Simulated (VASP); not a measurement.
# SbP (Pm-3m) in VASP: notebook

SbP is run at these levels: PBE; tasks: relaxation of cell and atoms, single point.

Everything below comes from runs of VASP 6.6.1. Logs are shortened: lines on timing, memory, paths and dates and some standing lists are left out, and cuts for length are marked.

### 1 The cell of the first run

The structure is cubic, space group Pm-3m (No. 221). Conventional cell: a = 3.755 Å, b = 3.755 Å, c = 3.755 Å, α = 90.00°, β = 90.00°, γ = 90.00°. Sb (site symmetry m-3m) has 8 P at 3.25 Å and 6 Sb at 3.76 Å within 4.3 Å. Within 4.3 Å of P (site symmetry m-3m) lie 8 Sb at 3.25 Å and 6 P at 3.76 Å.

The cell was generated, and may not be a known phase.

### 2 Relaxation of cell and atoms, PBE

File INCAR:

```
  PREC = Accurate
  ENCUT = 500
  EDIFF = 1E-7
  ISMEAR = 0
  SIGMA = 0.2
  LREAL = F
  LASPH = T
  NELM = 120
  ALGO = Normal
  ISIF = 3
  LWAVE = F
  LCHARG = F
  GGA = PE
  IBRION = 2
  NSW = 36
  EDIFFG = -0.08
  GGA_COMPAT = F
  NELMIN = 4
```

File KPOINTS:

```
Automatic mesh
0
Gamma
  5 5 5
```

File POSCAR:

```
SbP
1.0
    3.7554691500      0.0000000000      0.0000000000
    0.0000000000      3.7554691500      0.0000000000
    0.0000000000      0.0000000000      3.7554691500
Sb P
1 1
Direct
    0.0000000000      0.0000000000      0.0000000000
    0.5000000000      0.5000000000      0.5000000000
```

Potentials or basis: VASP PAW PBE potentials, release 64 (Sb, P).

Run with:

```
$ cat potpaw_PBE.64/Sb/POTCAR potpaw_PBE.64/P/POTCAR > POTCAR
$ mpirun -np 1 vasp_std > vasp.out
```

OUTCAR:

```text
PREC = Accurate
   ENCUT = 500
   EDIFF = 1E-7
   ISMEAR = 0
   LREAL = F
   LASPH = T
   NELM = 120
   ISIF = 3
   GGA = PE
   IBRION = 2
   NSW = 36
   EDIFFG = -0.08
   NELMIN = 4

 ion  position               nearest neighbor table
   1  0.000  0.000  0.000-   2 3.25   2 3.25   2 3.25   2 3.25   2 3.25   2 3.25   2 3.25   2 3.25

   2  0.500  0.500  0.500-   1 3.25   1 3.25   1 3.25   1 3.25   1 3.25   1 3.25   1 3.25   1 3.25

  LATTYP: Found a simple cubic cell.
 ALAT       =     3.7554691500

  Lattice vectors:

 A1 = (   3.7554691500,   0.0000000000,   0.0000000000)
 A2 = (   0.0000000000,   3.7554691500,   0.0000000000)
 A3 = (   0.0000000000,   0.0000000000,   3.7554691500)

Analysis of symmetry for initial positions (statically):
=====================================================================
 Subroutine PRICEL returns:
 Original cell was already a primitive cell.

 Routine SETGRP: Setting up the symmetry group for a
 simple cubic supercell.

 Subroutine GETGRP returns: Found 48 space group operations
 (whereof 48 operations were pure point group operations)
 out of a pool of 48 trial point group operations.

The static configuration has the point symmetry O_h .

Analysis of symmetry for dynamics (positions and initial velocities):
=====================================================================
 Subroutine PRICEL returns:
 Original cell was already a primitive cell.

 Routine SETGRP: Setting up the symmetry group for a
 simple cubic supercell.

 Subroutine GETGRP returns: Found 48 space group operations
 (whereof 48 operations were pure point group operations)
 out of a pool of 48 trial point group operations.

The dynamic configuration has the point symmetry O_h .

 Subroutine INISYM returns: Found 48 space group operations
 (whereof 48 operations are pure point group operations),
 and found     1 'primitive' translations

----------------------------------------------------------------------------------------

                                     Primitive cell

  volume of cell :      52.9654

  direct lattice vectors                    reciprocal lattice vectors
     3.755469150  0.000000000  0.000000000     0.266278316  0.000000000  0.000000000
     0.000000000  3.755469150  0.000000000     0.000000000  0.266278316  0.000000000
     0.000000000  0.000000000  3.755469150     0.000000000  0.000000000  0.266278316

  length of vectors
     3.755469150  3.755469150  3.755469150     0.266278316  0.266278316  0.266278316

  position of ions in fractional coordinates (direct lattice)
     0.000000000  0.000000000  0.000000000
     0.500000000  0.500000000  0.500000000

  ion indices of the primitive-cell ions
[... 51 lines left out ...]
   PREC   = accura    normal or accurate (medium, high low for compatibility)
   ISTART =      0    job   : 0-new  1-cont  2-samecut
   ICHARG =      2    charge: 1-file 2-atom 10-const
   ISPIN  =      1    spin polarized calculation?
   LNONCOLLINEAR =      F non collinear calculations
   LSORBIT =      F    spin-orbit coupling
   LASPH  =      T    aspherical Exc in radial PAW
   ENCUT  =  500.0 eV  36.75 Ry    6.06 a.u.   6.85  6.85  6.85*2*pi/ulx,y,z
   NELM   =    120;   NELMIN=  4; NELMDL= -5     # of ELM steps
   EDIFF  = 0.1E-06   stopping-criterion for ELM
   LREAL  =      F    real-space projection
   EDIFFG = -.8E-01   stopping-criterion for IOM
   NSW    =     36    number of steps for IOM
   IBRION =      2    ionic relax: 0-MD 1-quasi-New 2-CG
   NFREE  =      1    steps in history (QN), initial steepest desc. (CG)
   ISIF   =      3    stress and relaxation
   ISYM   =      2    0-nonsym 1-usesym 2-fastsym
   POTIM  = 0.5000    time-step for ionic-motion
   TEBEG  =    0.0;   TEEND  =   0.0 temperature during run
   PSTRESS=    0.0 pullay stress
   NELECT =      10.0000    total number of electrons
   NUPDOWN=      -1.0000    fix difference up-down
   EMIN   =  10.00;   EMAX   =-10.00  energy-range for DOS
   EFERMI =   0.00;   METHOD = LEGACY
   ISMEAR =     0;   SIGMA  =   0.20  broadening in eV -4-tet -1-fermi 0-gaus
   EFERMI_NEDOS =   21; number of points for ismear=-14 and -15
   IALGO  =     38    algorithm
   IMIX   =      4    mixing-type and parameters
     AMIX     =   0.40;   BMIX     =  1.00
     AMIX_MAG =   1.60;   BMIX_MAG =  1.00
  volume/ion in A,a.u.               =      26.48       178.71
  Fermi-wavevector in a.u.,A,eV,Ry     =   0.939169  1.774773 12.000873  0.882039
  Thomas-Fermi vector in A             =   2.066455
   LORBIT       =      0    0 simple, 1 ext, 2 COOP (PROOUT), +10 PAW based schemes
   GGA     = PE    functional components
   LHFCALC =     F    Hartree Fock is set to
   AEXX    =    0.0000 exact exchange contribution
   IVDW    =     0    specifies the selected vdW correction
   LEPSILON=     F    determine dielectric tensor
   LRPA    =     F    only Hartree local field effects (RPA)
 conjugate gradient relaxation of ions
 non-spin polarized calculation
 Gauss-broadening in eV      SIGMA  =   0.20
  energy-cutoff  :      500.00
  volume of cell :       52.97
 maximum number of plane-waves:      1361
 NGX is ok and might be reduce to    28
   NGX = 13   NGY = 13   NGZ = 13

--------------------------------------- Ionic step        1  -------------------------------------------

 number of electron      10.0000000 magnetization

 number of electron       9.9999997 magnetization

 Free energy of the ion-electron system (eV)
  ---------------------------------------------------
  ext. energy  EPLUGINS =         0.00000000
  ---------------------------------------------------
  free energy    TOTEN  =        -8.01423441 eV

  energy without entropy =       -7.96827820  energy(sigma->0) =       -7.99125631

 E-fermi :   5.8839     XC(G=0):  -9.6454

 val. band max:        5.8043886887   @ k =   0.4000   0.2000   0.0000
 cond. band min:       6.0066219615   @ k =   0.4000   0.4000   0.2000
 fundamental gap:      0.2022332729
 Fermi energy:         5.8839063779

 k-point     1 :       0.0000    0.0000    0.0000
  band No.  band energies     occupation
      1      -6.3234      2.00000
      2      -0.5917      2.00000
      3       4.1888      2.00000
      4       4.1888      2.00000
      5       4.1888      2.00000
      6       9.6185      0.00000
      7       9.6185      0.00000
      8      10.1235      0.00000
      9      10.1235      0.00000
[... 177 lines left out ...]
--------------------------------------- Ionic step        3  -------------------------------------------

 number of electron      10.0000001 magnetization

 Free energy of the ion-electron system (eV)
  ---------------------------------------------------
  ext. energy  EPLUGINS =         0.00000000
  ---------------------------------------------------
  free energy    TOTEN  =        -8.47687768 eV

  energy without entropy =       -8.41864330  energy(sigma->0) =       -8.44776049

 E-fermi :   8.8154     XC(G=0): -10.6754

 val. band max:        8.7863609285   @ k =   0.2000   0.2000   0.0000
 cond. band min:       8.9217158075   @ k =   0.4000   0.2000   0.2000
 fundamental gap:      0.1353548791
 Fermi energy:         8.8154313185

 k-point     1 :       0.0000    0.0000    0.0000
  band No.  band energies     occupation
      1      -5.2491      2.00000
      2       3.3963      2.00000
      3       6.5755      2.00000
      4       6.5755      2.00000
      5       6.5755      2.00000
      6      11.8933      0.00000
      7      11.8933      0.00000
      8      14.8149      0.00000
      9      14.8149      0.00000
[... 135 lines left out ...]
  FREE ENERGIE OF THE ION-ELECTRON SYSTEM (eV)
  ---------------------------------------------------
  free  energy   TOTEN  =        -8.4768776827 eV

  energy  without entropy=       -8.4186433031  energy(sigma->0) =       -8.44776049

 reached required accuracy - stopping structural energy minimisation
```

CONTCAR:

```text
SbP
   1.00000000000000
     3.4669043394732308   -0.0000000000000000   -0.0000000000000000
    -0.0000000000000000    3.4669043394732308   -0.0000000000000000
     0.0000000000000000    0.0000000000000000    3.4669043394732308
  Sb              P
     1     1
Direct
     0.0000000000000000    0.0000000000000000    0.0000000000000000
     0.5000000000000000    0.5000000000000000    0.5000000000000000

  0.00000000E+00  0.00000000E+00  0.00000000E+00
  0.00000000E+00  0.00000000E+00  0.00000000E+00
```

Run time: 18 s. Hardware: 1 thread of Intel Xeon (Emerald Rapids), shared host; peak memory 0.16 GiB.

Results:

```
Free energy                           : -8.4769 eV
Relaxed volume                        : 20.84 Å³/atom
Relaxed cell                          : a = 3.467 Å, b = 3.467 Å, c = 3.467 Å, α = 90.00°, β = 90.00°, γ = 90.00°
Space group after relaxing (to 0.1 Å) : Pm-3m (No. 221)
Energy gained by relaxing             : 231.3 meV/atom
Ionic steps                           : 3
Pressure after relaxing               : 0.1 GPa
Band gap on the k mesh                : zero (bands 5 and 6 overlap by 2.11 eV)
```

The path:
```csv
step,energy change (eV),largest force (eV/Å),pressure (GPa),volume (Å³)
1,0.0000,0.0000,-10.65,52.97
2,-0.4553,0.0000,2.14,40.58
3,-0.4626,0.0000,0.08,41.67
```

Final structure:
```
CELL_PARAMETERS angstrom
3.46690 0.00000 0.00000
0.00000 3.46690 0.00000
0.00000 0.00000 3.46690
ATOMIC_POSITIONS crystal
Sb 0.00000 0.00000 0.00000
P 0.50000 0.50000 0.50000
```

Caveat: the volume moved by over 15 % at a fixed basis, so the end points are rough; spin-orbit coupling is left out, which moves the levels of the heavy elements.

### 3 Single point, PBE

File INCAR:

```
SYSTEM = SbP
PREC = Accurate
ENCUT = 500
EDIFF = 1E-6
ISMEAR = 0
SIGMA = 0.2
LREAL = .False.
LASPH = .True.
NELM = 120
ALGO = Normal
ISIF = 2
LWAVE = .False.
LCHARG = .False.
GGA = PE
NBANDS = 24
GGA_COMPAT = .False.
```

File KPOINTS:

```
Automatic mesh
0
Gamma
  3 3 3
  0 0 0
```

File POSCAR:

```
SbP
1.0
    5.4149539746      0.0000000000      0.0000000000
    0.0000000000      5.4149539746      0.0000000000
    0.0000000000      0.0000000000      5.4149539746
Sb P
3 3
Direct
    0.0000000000      0.5000000000      0.5000000000
    0.5000000000      0.0000000000      0.5000000000
    0.5000000000      0.5000000000      0.0000000000
    0.5000000000      0.0000000000      0.0000000000
    0.0000000000      0.5000000000      0.0000000000
    0.0000000000      0.0000000000      0.5000000000
```

Potentials or basis: VASP PAW PBE potentials, release 64 (Sb, P).

Run with:

```
$ cat potpaw_PBE.64/Sb/POTCAR potpaw_PBE.64/P/POTCAR > POTCAR
$ mpirun -np 1 vasp_std > vasp.out
```

It took 16 s on 1 thread of Intel Xeon 8481C, shared host; peak memory 0.23 GiB.

Results (log left out):

- Free energy: -25.2683 eV
- Pressure: -0.1 GPa
- Band gap on the k mesh: zero (bands 15 and 16 overlap by 0.84 eV)

Levels at points of the mesh, in eV from the Fermi level:
| k point | band 10 | band 11 | band 12 | band 13 | band 14 | band 15 | band 16 | band 17 | band 18 | band 19 |
| --- | --- | --- | --- | --- | --- | --- | --- | --- | --- | --- |
| (0.00, 0.00, 0.00) | -3.47 | -3.47 | -3.47 | 0.02 | 0.02 | 0.02 | 1.50 | 1.50 | 1.50 | 4.03 |

Caveat: the k points lie up to 0.39 Å⁻¹ apart, too coarse for converged energies and pressures of a metal; spin-orbit coupling is left out, which moves the levels of the heavy elements.

The gap in the log of VASP goes by the Fermi energy; the results here count the filled bands.